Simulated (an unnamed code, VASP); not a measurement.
B in VASP and in the unnamed code

Contents of INCAR:

```
SYSTEM = B
PREC = Accurate ; ENCUT = 520
EDIFF = 1E-7 ; ISMEAR = -1
SIGMA = 0.1 ; LREAL = .False.
LASPH = .True. ; NELM = 100
ALGO = Normal ; ISIF = 2
LWAVE = .False. ; LCHARG = .False.
NBANDS = 10
```

File KPOINTS:

```
Automatic mesh
0
Gamma
  15 15 15
  0 0 0
```

POSCAR

```
B
1.0
    0.0000000000      1.9744093789      1.9744093789
    1.9744093789      0.0000000000      1.9744093789
    1.9744093789      1.9744093789      0.0000000000
B
2
Direct
    0.1250000000      0.1250000000      0.1250000000
    0.8750000000      0.8750000000      0.8750000000
```

Input for the unnamed code:

```yaml
crystal:
  lattice:
    - [0.0, 1.9744093789, 1.9744093789]
    - [1.9744093789, 0.0, 1.9744093789]
    - [1.9744093789, 1.9744093789, 0.0]
  atoms:
    - { symbol: B, position: [0.125, 0.125, 0.125] }
    - { symbol: B, position: [0.875, 0.875, 0.875] }
hamiltonian:
  xc: lda
  pseudopotentials:
    kind: paw
    paw:
      B: "pseudopotentials/B.paw"
basis:
  ecutwfc: 420
  fft_grid_basis: typed
kpoints:
  mp_grid: { grid: [15, 15, 15], shift: [0, 0, 0] }
magnetization:
  spin_polarized: false
scf:
  occupations: { method: fermi_dirac, width: 0.1 }
  lower_state_search: "off"
output:
  stress: true
  write_density: true
  write_potential: true
  elf: true
  volumetric_format: npy
```

Alike in both runs: task single point; functional LDA; k mesh 15 × 15 × 15; occupations fermi-dirac, width 0.1 eV; no spin polarisation.

|  | VASP | unnamed code |
| --- | --- | --- |
| version | VASP 6.6.1 | unnamed code |
| potentials or method | VASP PAW LDA potentials, release 64 (B), cutoff 520 eV | plane waves (420 eV) with PAW, scalar-relativistic |
| valence electrons in the cell | 6 | 6 |

```csv
,VASP,unnamed code,unnamed code less VASP
pressure (GPa),8.5,8.3,-0.27
```

LDA's correlation is that of Perdew and Zunger in VASP and of Perdew and Wang (1992) in the unnamed code.
